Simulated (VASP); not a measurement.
The system is AlGeSbH2.

```
Al Ge Sb H
1.0
     4.64865    0.00000    0.00000
    -2.32432    4.02585    0.00000
     0.00000    0.00000    5.06291
Al Ge Sb H
1 1 1 2
Direct
  0.33333 0.66667 0.50000
  0.66667 0.33333 0.50000
  0.66667 0.33333 0.00000
  0.00000 0.00000 0.00000
  0.33333 0.66667 0.00000
```

The cell was generated, and may not be a known phase.

```yaml
Program: VASP 6.6.1
Task: relaxation of cell and atoms
Functional: PBE
Potentials_or_basis: VASP PAW PBE potentials, release 64 (Al, Ge_d, Sb, H)
Cutoff: 500 eV
k_mesh: 3 × 3 × 3
Occupations: gaussian, width 0.15 eV
Spin: no spin polarisation
```

At the start: pressure -1.9 GPa; volume 18.95 Å³/atom.

How do energy, volume and symmetry change on relaxing?

Over 5 steps the energy falls by 243.2 meV/atom and the volume is 17.18 Å³/atom (-9.3 %); space group P-6m2 (No. 187, to 0.1 Å) before and after.

The path:
```
step  energy change (eV)  largest force (eV/Å)  pressure (GPa)  volume (Å³)
   1              0.0000                0.0000           -1.93        94.75
   2             -1.0452                0.0000           -2.85        91.08
   3             -1.1913                0.0000           -2.19        89.32
   4             -1.1991                0.0000           -1.85        88.86
   5             -1.2159                0.0000            0.09        85.92
```

Final structure:
```
Al Ge Sb H
1.0
     4.20477    0.00000    0.00000
    -2.10239    3.64144    0.00000
     0.00000    0.00000    5.61143
Al Ge Sb H
1 1 1 2
Direct
  0.33333 0.66667 0.50000
  0.66667 0.33333 0.50000
  0.66667 0.33333 0.00000
  0.00000 0.00000 0.00000
  0.33333 0.66667 0.00000
```

Caveat: the k points lie up to 0.58 Å⁻¹ apart in the final cell.

Run time: the PBE cell relaxation behind this (5 atoms in its input) took 55 s (wall time) on one MPI rank of Intel Xeon 8481C. The command was `mpirun -np 1 vasp_std > vasp.out`. The host was shared with other jobs.
